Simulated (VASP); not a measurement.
# Al3GaN4 (P4/mmm) in VASP: notebook, part 2 of 2

VASP 6.6.1. The steps go on from the part before.

### 5 Relaxation of cell and atoms, PBE

This run uses another cell than the first one, of 13.32 Å³/atom, 1.519 times its volume.

File INCAR:

```
ALGO = Normal
EDIFF = 1E-6
EDIFFG = -0.04
ENCUT = 600
GGA = PE
IBRION = 2
ISIF = 3
ISMEAR = 0
LASPH = True
LCHARG = False
LREAL = False
LWAVE = False
NELM = 100
NSW = 90
PREC = Accurate
SIGMA = 0.1
```

File KPOINTS:

```
k-points
0
Gamma
  6 6 2
```

File POSCAR:

```
Al3GaN4
1.0
    3.3522266300      0.0000000000      0.0000000000
    0.0000000000      3.3522266300      0.0000000000
    0.0000000000      0.0000000000      9.4815287300
Al Ga N
3 1 4
Direct
    0.0000000000      0.0000000000      0.0000000000
    0.5000000000      0.5000000000      0.2500000000
    0.5000000000      0.5000000000      0.7500000000
    0.0000000000      0.0000000000      0.5000000000
    0.0000000000      0.0000000000      0.7500000000
    0.5000000000      0.5000000000      0.0000000000
    0.0000000000      0.0000000000      0.2500000000
    0.5000000000      0.5000000000      0.5000000000
```

The run is started by

```sh
> cat potpaw_PBE.64/Al/POTCAR potpaw_PBE.64/Ga_d/POTCAR potpaw_PBE.64/N/POTCAR > POTCAR
> mpirun -np 1 vasp_std > vasp.out
```

Wall time 6.4 min (1 thread of Intel Xeon Platinum 8488C (Sapphire Rapids), shared host); peak memory 0.28 GiB.

Results (log left out):

```yaml
Free_energy: -54.6840 eV
Relaxed_volume: 8.78 Å³/atom
Relaxed_cell: a = 2.916 Å, b = 2.916 Å, c = 8.256 Å, α = 90.00°, β = 90.00°, γ = 90.00°
Space_group_after_relaxing_to_0.05_Å: P4/mmm (No. 123)
Energy_gained_by_relaxing: 853.1 meV/atom
Ionic_steps: 9
Pressure_after_relaxing: -0.2 GPa
Largest_force_after_relaxing: 0.035 eV/Å
Band_gap_on_the_k_mesh: 2.31 eV, indirect (least direct gap 2.87 eV)
```

Forces in eV/Å, atoms in the order of the input:
```
Al   0.000  0.000  0.000
Al   0.000  0.000  0.032
Al   0.000  0.000 -0.032
Ga   0.000  0.000  0.000
N    0.000  0.000  0.035
N    0.000  0.000  0.000
N    0.000  0.000 -0.035
N    0.000  0.000  0.000
```

Stress tensor (GPa, compression positive):
```
-0.27  0.00  0.00
 0.00 -0.27  0.00
 0.00  0.00 -0.06
```

Step by step:
```tsv
step	energy change (eV)	largest force (eV/Å)	pressure (GPa)	volume (Å³)
1	0.0000	0.4263	-40.48	106.55
2	-6.0541	0.5544	34.85	62.63
3	-6.7967	0.5152	0.02	70.17
4	-6.7927	0.5183	2.28	69.54
5	-6.8132	0.2995	-2.01	70.75
6	-6.8135	0.2931	-1.52	70.61
7	-6.8240	0.1130	-0.19	70.22
8	-6.8247	0.0569	0.27	70.10
9	-6.8249	0.0348	-0.20	70.22
```

Final structure:
```
Al Ga N
1.0
     2.91647    0.00000    0.00000
     0.00000    2.91647    0.00000
     0.00000    0.00000    8.25556
Al Ga N
3 1 4
Direct
  0.00000 0.00000 0.00000
  0.50000 0.50000 0.24559
  0.50000 0.50000 0.75441
  0.00000 0.00000 0.50000
  0.00000 0.00000 0.75618
  0.50000 0.50000 0.00000
  0.00000 0.00000 0.24382
  0.50000 0.50000 0.50000
```

Levels at points of the mesh, in eV from the valence-band top:
```tsv
k point	band 19	band 20	band 21	band 22	band 23	band 24
(0.00, 0.00, 0.00)	-0.06	-0.04	-0.04	2.83	4.63	5.73
(0.50, 0.00, 0.00)	-0.93	-0.47	0.00	5.58	5.66	7.69
(0.50, 0.50, 0.00)	-2.71	-2.71	-2.67	2.31	4.03	6.01
(0.00, 0.00, 0.50)	-0.74	-0.37	-0.37	3.30	5.05	5.84
(0.50, 0.00, 0.50)	-0.98	-0.96	0.00	6.43	6.73	6.95
(0.50, 0.50, 0.50)	-3.39	-3.33	-3.23	3.18	5.40	5.55
```

Caveat: the volume moved by over 15 % at a fixed basis, so the end points are rough. A k mesh can miss the band edges.

### 6 Single point, PBE, collinear spin, ferromagnetic start

This run uses another cell than the first one, of 13.32 Å³/atom, 1.519 times its volume.

File INCAR:

```
PREC = Accurate ; ENCUT = 520
EDIFF = 1E-7 ; ISMEAR = 0
SIGMA = 0.1 ; LREAL = False
LASPH = True ; NELM = 150
ALGO = Normal ; ISIF = 2
LWAVE = False ; LCHARG = True
ISPIN = 2 ; MAGMOM = 0 0 0 0 1 1 1 1
LORBIT = 11 ; GGA = PE
LELF = True ; LVHAR = True
NBANDS = 35
```

File KPOINTS:

```
regular mesh
0
Gamma
  6 6 2
```

POSCAR is that of step 5.

Potentials or basis: VASP PAW PBE potentials, release 64 (Al, Ga_d, N).

The run is started by

```sh
> cat potpaw_PBE.64/Al/POTCAR potpaw_PBE.64/Ga_d/POTCAR potpaw_PBE.64/N/POTCAR > POTCAR
> mpirun -np 1 vasp_std > vasp.out
```

Run time: 3 min. Hardware: 1 thread of Intel Xeon Platinum 8488C (Sapphire Rapids), shared host; peak memory 0.32 GiB.

It converged, with:

```yaml
Free_energy: -47.8527 eV
Pressure: -40.4 GPa
Largest_force: 0.427 eV/Å
Band_gap_on_the_k_mesh: zero (filled and empty bands overlap)
Net_moment: 0.00 μB per cell
Valence_electrons_inside_the_program's_atomic_spheres: Al 0.55, 0.54; Ga 11.26; N 3.53, 3.54, 3.52
```

Forces in eV/Å, atoms in the order of the input:
```
Al   0.000  0.000  0.000
Al   0.000  0.000  0.012
Al   0.000  0.000 -0.012
Ga   0.000  0.000  0.000
N    0.000  0.000  0.427
N    0.000  0.000  0.000
N    0.000  0.000 -0.427
N    0.000  0.000  0.000
```

Stress tensor (GPa, compression positive):
```
-40.40   0.00   0.00
  0.00 -40.40   0.00
  0.00   0.00 -40.28
```

Levels at points of the mesh, in eV from the Fermi level:
Spin up:
```csv
k point,band 19,band 20,band 21,band 22,band 23,band 24
"(0.00, 0.00, 0.00)",-0.33,-0.12,-0.12,-0.12,0.53,2.91
"(0.50, 0.00, 0.00)",-0.52,-0.29,-0.11,3.47,3.47,4.51
"(0.50, 0.50, 0.00)",-1.85,-1.85,-1.84,-0.17,0.80,3.52
"(0.00, 0.00, 0.50)",-0.44,-0.39,-0.39,0.78,1.66,2.10
"(0.50, 0.00, 0.50)",-0.56,-0.55,-0.11,4.23,4.27,4.32
"(0.50, 0.50, 0.50)",-2.49,-2.43,-2.43,1.10,2.22,2.23
```
Spin down:
```csv
k point,band 19,band 20,band 21,band 22,band 23,band 24
"(0.00, 0.00, 0.00)",-0.33,-0.12,-0.12,-0.12,0.53,2.91
"(0.50, 0.00, 0.00)",-0.52,-0.29,-0.11,3.47,3.47,4.51
"(0.50, 0.50, 0.00)",-1.85,-1.85,-1.84,-0.17,0.80,3.52
"(0.00, 0.00, 0.50)",-0.44,-0.39,-0.39,0.78,1.66,2.10
"(0.50, 0.00, 0.50)",-0.56,-0.55,-0.11,4.23,4.28,4.32
"(0.50, 0.50, 0.50)",-2.49,-2.43,-2.43,1.10,2.22,2.23
```

### 7 Overview

```csv
task,spin,cell,k mesh,cutoff (eV),smearing,gap on the mesh (eV),pressure (GPa),largest force (eV/Å)
single point,off,"a = 2.915, b = 2.915, c = 8.259 Å, 8 atoms",6 × 6 × 2,520,gaussian 0.1 eV,2.32,0.0,0.02
single point,off,"a = 3.352, b = 3.352, c = 9.482 Å, 8 atoms",6 × 6 × 2,520,gaussian 0.1 eV,none,-40.4,0.43
single point,off,"a = 2.914, b = 2.914, c = 8.261 Å, 8 atoms",10 × 10 × 4,520,gaussian 0.02 eV,2.32,0.1,0.03
relaxation of cell and atoms,off,"relaxed from a = 3.352, b = 3.352, c = 9.482 Å, 8 atoms",6 × 6 × 2,600,gaussian 0.1 eV,2.31,-0.2,0.03
single point,"collinear, ferromagnetic start","a = 3.352, b = 3.352, c = 9.482 Å, 8 atoms",6 × 6 × 2,520,gaussian 0.1 eV,none,-40.4,0.43
```

Alike in all rows: level PBE; potentials or basis VASP PAW PBE potentials, release 64 (Al, Ga_d, N).

Caveats: the volume moved by over 15 % at a fixed basis, so the end points are rough (some runs).

Absolute energies hang on the potentials; compare differences alone.
